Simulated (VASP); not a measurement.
Write the native input for VASP 6.6.1 that does the following.

| Property | Result |
| --- | --- |
| Task | relaxation of cell and atoms |
| Functional | PBEsol |
| Potentials or basis | VASP PAW PBE potentials, release 64 (Hf_pv, S) |
| Cutoff | 600 eV |
| k mesh | 6 × 6 × 2 |
| Occupations | gaussian, width 0.1 eV |
| Spin | no spin polarisation |
| Dipole correction | no |
| Further INCAR settings | ALGO = Normal; EDIFF = 1e-06; IBRION = 2; EDIFFG = -0.005; NSW = 100; ISIF = 3 |

The structure of Hf2S lies in POSCAR:

```
Hf2S
1.0
    3.3742737662      0.0000000000      0.0000000000
   -1.6871368831      2.9222068008      0.0000000000
    0.0000000000      0.0000000000     11.7174070300
Hf S
4 2
Direct
    0.6778988706      0.3414937414      0.8998521734
    0.2751083460      0.6651409164      0.3939319152
    0.7586061123      0.3895197750      0.5909444488
    0.3187982843      0.6711562990      0.1024850446
   -0.1487416896     -0.1593158223      0.7488287696
   -0.0162067437     -0.0583366406      0.2641724761
```

One way to write it, as run:

INCAR

```
SYSTEM = Hf2S
ALGO = Normal
EDIFF = 1E-6
EDIFFG = -0.005
ENCUT = 600
GGA = PS
IBRION = 2
ISIF = 3
ISMEAR = 0
LASPH = .True.
LCHARG = .False.
LREAL = .False.
LWAVE = .False.
NELM = 100
NSW = 100
PREC = Accurate
SIGMA = 0.1
```

KPOINTS

```
k-points
0
Gamma
  6 6 2
  0 0 0
```

Potentials or basis: VASP PAW PBE potentials, release 64 (Hf_pv, S).

Run with:

```sh
$ cat potpaw_PBE.64/Hf_pv/POTCAR potpaw_PBE.64/S/POTCAR > POTCAR
$ mpirun -np 1 vasp_std > vasp.out
```

It gave:

The relaxed volume is 18.79 Å³/atom. The relaxed cell is a = 3.347 Å, b = 3.346 Å, c = 11.626 Å, α = 90.00°, β = 90.00°, γ = 120.01°, the space group after relaxing (to 0.1 Å) is P6_3/mmc (No. 194) and the energy gained by relaxing is 355.1 meV/atom. The ionic steps are 33. The pressure after relaxing is 0.0 GPa and the largest force after relaxing is 0.004 eV/Å. The band gap on the k mesh is zero (bands 26 and 27 overlap by 1.04 eV).

Caveat: the PAW data sets were made with another functional, which shifts forces and pressure a little; spin-orbit coupling is left out, which moves the levels of the heavy elements.

It took 33 min on 1 thread of AMD EPYC 9R45 96-Core Processor (Zen 5), with other jobs on the host, peak memory 0.34 GiB.
